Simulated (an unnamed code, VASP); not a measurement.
# Ag3Au: VASP beside the unnamed code

File INCAR:

```
SYSTEM = Ag3Au
AGGAC = 1.0
AGGAX = 1.0
ALDAC = 0.0
ALDAX = 1.0
ALGO = Normal
EDIFF = 1E-7
EDIFFG = -0.01
ENCUT = 500
GGA = B5
GGA_COMPAT = .FALSE.
IBRION = 2
ISIF = 3
ISMEAR = 1
IVDW = 12
LASPH = .TRUE.
LCHARG = .FALSE.
LREAL = .FALSE.
LWAVE = .FALSE.
NELM = 120
NELMIN = 4
NSW = 50
PREC = Accurate
SIGMA = 0.1
VDW_A1 = 0.4298
VDW_A2 = 4.2359
VDW_S6 = 1.0
VDW_S8 = 2.6996
```

KPOINTS

```
k-points
0
G
  5 5 5
  0 0 0
```

POSCAR

```
Ag3Au
1.0
    4.1110930000      0.0000000000      0.0000000000
    0.0000000000      4.1110930000      0.0000000000
    0.0000000000      0.0000000000      4.1110930000
Ag Au
3 1
Direct
    0.5000000000      0.0000000000      0.5000000000
    0.0000000000      0.5000000000      0.5000000000
    0.5000000000      0.5000000000      0.0000000000
    0.0000000000      0.0000000000      0.0000000000
```

Input for the unnamed code:

```yaml
crystal:
  lattice:
    - [4.111093, 0.0, 0.0]
    - [0.0, 4.111093, 0.0]
    - [0.0, 0.0, 4.111093]
  atoms:
    - { symbol: Ag, position: [0.5, 0.0, 0.5] }
    - { symbol: Ag, position: [0.0, 0.5, 0.5] }
    - { symbol: Ag, position: [0.5, 0.5, 0.0] }
    - { symbol: Au, position: [0.0, 0.0, 0.0] }
basis:
  ecutwfc: 557.833418042754
kpoints:
  mp_grid:
    grid: [5, 5, 5]
hamiltonian:
  xc: blyp
  dispersion: d3bj
scf:
  occupations:
    method: cold
relax:
  max_steps: 30
  cell: {}
```

Alike in both runs: task relaxation of cell and atoms; functional BLYP; dispersion D3(BJ); k mesh 5 × 5 × 5; no spin polarisation.

|  | VASP | unnamed code |
| --- | --- | --- |
| version | VASP 6.6.1 | unnamed code |
| potentials or method | VASP PAW PBE potentials, release 64 (Ag, Au), cutoff 500 eV | plane waves, PAW |
| occupations | methfessel-paxton of order 1, width 0.1 eV | cold |
| valence electrons in the cell | 44 | 76 |

|  | VASP | unnamed code | unnamed code less VASP |
| --- | --- | --- | --- |
| relaxed volume (Å³/atom) | 17.24 | 17.20 | -0.039 |
| relaxed length of the cell vector where the two differ most in proportion (Å) | 4.101 | 4.098 | -0.0031 |

VASP's potentials were made for PBE, not for BLYP. VASP's potentials hold 44 valence electrons a cell and the unnamed code's 76, so a difference there can come from the potentials and not from the codes.

Spin-orbit coupling is off throughout.
